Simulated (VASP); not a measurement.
A run of VASP 6.6.1 is set up as follows.

INCAR

```
PREC = Accurate
ENCUT = 600
EDIFF = 1E-6
ISMEAR = 0
SIGMA = 0.15
LREAL = False
LASPH = True
NELM = 120
ALGO = Normal
ISIF = 2
LWAVE = False
LCHARG = True
GGA = PE
LELF = True
LVHAR = True
NBANDS = 26
GGA_COMPAT = False
```

File KPOINTS:

```
regular mesh
0
Gamma
  3 3 3
```

Contents of POSCAR:

```
Be2SeO4
1.0
   -2.5304455428      2.5304455428      2.5781663654
    2.5304455428     -2.5304455428      2.5781663654
    2.5304455428      2.5304455428     -2.5781663654
Be Se O
2 1 4
Direct
    0.7500000000      0.2500000000      0.5000000000
    0.2500000000      0.7500000000      0.5000000000
    0.0000000000      0.0000000000      0.0000000000
    0.2581044003      0.2581044003      0.5162088007
    0.2581044003      0.7418955997      0.0000000000
    0.7418955997      0.7418955997      0.4837911993
    0.7418955997      0.2581044003      0.0000000000
```

Potentials or basis: VASP PAW PBE potentials, release 64 (Be, Se, O).

Run with:

```bash
$ cat potpaw_PBE.64/Be/POTCAR potpaw_PBE.64/Se/POTCAR potpaw_PBE.64/O/POTCAR > POTCAR
$ mpirun -np 1 vasp_std > vasp.out
```

(1) Estimate the largest force.

(2) Estimate the pressure.

(3) What does it give for the band gap on the k mesh?

## Answers

(1) 0.085 eV/Å.

(2) 0.3 GPa.

(3) zero (bands 17 and 18 overlap by 1.48 eV).

Caveat: the k points lie up to 0.58 Å⁻¹ apart, too coarse for converged energies and pressures of a metal.

Timing: the PBE single point behind this (7 atoms in its input) took 24 s on one MPI rank of Intel Xeon 8481C. The host was shared with other jobs.
